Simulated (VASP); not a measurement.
Input of a VASP 6.6.1 run:

File INCAR:

```
SYSTEM = TiO2
ALGO = Normal
DIPOL = 0.5 0.5 0.500
EDIFF = 1E-6
ENCUT = 520
GGA = PS
GGA_COMPAT = .False.
IDIPOL = 3
ISIF = 2
ISMEAR = 0
LASPH = .True.
LCHARG = .False.
LDIPOL = .True.
LREAL = .False.
LWAVE = .False.
NBANDS = 87
NELM = 120
NELMDL = -8
PREC = Accurate
SIGMA = 0.05
```

KPOINTS

```
k-points
0
Gamma
  6 8 1
  0 0 0
```

File POSCAR:

```
TiO2
1.0
    4.5912585720      0.0000000000      0.0000000000
    0.0000000000      2.9392926010      0.0000000000
    0.0000000000      0.0000000000     23.4034714090
O Ti
12 6
Direct
    0.1416089616      0.5000000000      0.2136435195
    0.2964848814      0.0000000000      0.3144446143
    0.7757607073      0.5000000000      0.2893266496
    0.6999567520      0.0000000000      0.3896948486
    0.1975306535      0.5000000000      0.4126824248
    0.3043427923      0.0000000000      0.5111571899
    0.8043426895      0.5000000000      0.4888428490
    0.6975310457      0.0000000000      0.5873175942
    0.1999568020      0.5000000000      0.6103052093
    0.2757605388      0.0000000000      0.7106734223
    0.7964846034      0.5000000000      0.6855553685
    0.6416091780      0.0000000000      0.7863564805
    0.0352391678      0.0000000000      0.2556131463
    0.5261557339      0.5000000000      0.3512009306
    0.0229201753      0.0000000000      0.4514931446
    0.5229204170      0.5000000000      0.5485068534
    0.0261557215      0.0000000000      0.6487990722
    0.5352391790      0.5000000000      0.7443868619
```

Potentials or basis: VASP PAW PBE potentials, release 64 (O, Ti_sv).

Run with:

```console
$ cat potpaw_PBE.64/O/POTCAR potpaw_PBE.64/Ti_sv/POTCAR > POTCAR
$ mpirun -np 1 vasp_std > vasp.out
```

(1) Predict the band gap on the k mesh.

(2) What does it give for the largest force?

Results:

(1) 2.17 eV.

(2) 0.102 eV/Å.

Caveat: the PAW data sets were made with another functional, which shifts forces and pressure a little.

The PBEsol single point behind this (18 atoms in its input) took 38 min of wall time on one MPI rank of Intel Xeon 8259CL. The host was shared with other jobs.
